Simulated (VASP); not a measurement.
Input of a VASP 6.6.1 run:

INCAR

```
  PREC = Accurate
  ENCUT = 700
  EDIFF = 1E-6
  ISMEAR = 0
  SIGMA = 0.15
  LREAL = False
  LASPH = True
  NELM = 120
  ALGO = Normal
  ISIF = 2
  LWAVE = False
  LCHARG = False
  GGA = PE
  NBANDS = 38
  GGA_COMPAT = False
```

The input KPOINTS:

```
regular mesh
0
Gamma
  10 10 12
```

The input POSCAR:

```
IrO2
1.0
    4.5688985183      0.0000000000      0.0000000000
    0.0000000000      4.5688985183      0.0000000000
    0.0000000000      0.0000000000      3.1246696966
Ir O
2 4
Direct
    0.0000000000      0.0000000000      0.0000000000
    0.5000000000      0.5000000000      0.5000000000
    0.3010202665      0.3010202665      0.0000000000
    0.1989797335      0.8010202665      0.5000000000
    0.6989797335      0.6989797335      0.0000000000
    0.8010202665      0.1989797335      0.5000000000
```

Potentials or basis: VASP PAW PBE potentials, release 64 (Ir_sv_GW, O).

The run is started by

```console
$ cat potpaw_PBE.64/Ir_sv_GW/POTCAR potpaw_PBE.64/O/POTCAR > POTCAR
$ mpirun -np 1 vasp_std > vasp.out
```

Task: Predict the band gap on the k mesh.

Result: Zero (bands 29 and 30 overlap by 1.17 eV).

Task: Estimate the pressure.

Result: 0.8 GPa.

Forces in eV/Å, atoms in the order of the input:
```
Ir   0.000  0.000  0.000
Ir   0.000  0.000  0.000
O    0.729  0.729  0.000
O   -0.729  0.729  0.000
O   -0.729 -0.729  0.000
O    0.729 -0.729  0.000
```

Caveat: spin-orbit coupling is left out, which moves the levels of the heavy elements; forces of over 1 eV/Å act on the atoms, so gaps and moduli don't describe the material at rest.

Run time: the PBE single point behind this (6 atoms in its input) took 9.4 min (wall time) on one MPI rank of Intel Xeon Platinum 8175M (Skylake/Cascade Lake). The host was shared with other jobs.
